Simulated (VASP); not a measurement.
Crystal: TiPt3.

```
Pt Ti
1.0
     4.00465    0.00000    0.00000
     0.00000    4.00465    0.00000
     0.00000    0.00000    4.00465
Pt Ti
3 1
Direct
  0.00000 0.50000 0.50000
  0.50000 0.00000 0.50000
  0.50000 0.50000 0.00000
  0.00000 0.00000 0.00000
```

Base run:

| Quantity | Value |
| --- | --- |
| Program | VASP 6.6.1 |
| Functional | PBE |
| Potentials or basis | VASP PAW PBE potentials, release 64 (Pt, Ti_sv) |
| Cutoff | 500 eV |
| k mesh | 8 × 8 × 8 |
| Occupations | fermi-dirac, width 0.1 eV |
| Spin | no spin polarisation |

Its results: band gap on the k mesh zero (bands 21 and 22 overlap by 1.71 eV); pressure -9.3 GPa.

Task: The run is repeated on the same cell with these changes: functional from PBE to HSE06; cutoff from 500 eV to 400 eV; k mesh from 8 × 8 × 8 to 3 × 3 × 3. What comes out?

Result: Band gap on the k mesh zero (bands 21 and 22 overlap by 1.39 eV); pressure -14.6 GPa.

Several settings changed at once.

Caveats: some runs use coarse meshes; spin-orbit coupling is left out, which moves the levels of the heavy elements; the cell stands under tension (at least some runs); the PAW data sets were made with another functional, which shifts forces and pressure a little (at least some runs).

Wall-clock times with 4 atoms in the input: PBE single point, 70 s on one MPI rank of AMD EPYC (Zen 3); HSE06 single point, 21 min on one MPI rank of Intel Xeon (Emerald Rapids). Launch command: `mpirun -np 1 vasp_std > vasp.out`. The times give a sense of scale, and aren't a controlled comparison. The hosts were shared with other jobs.
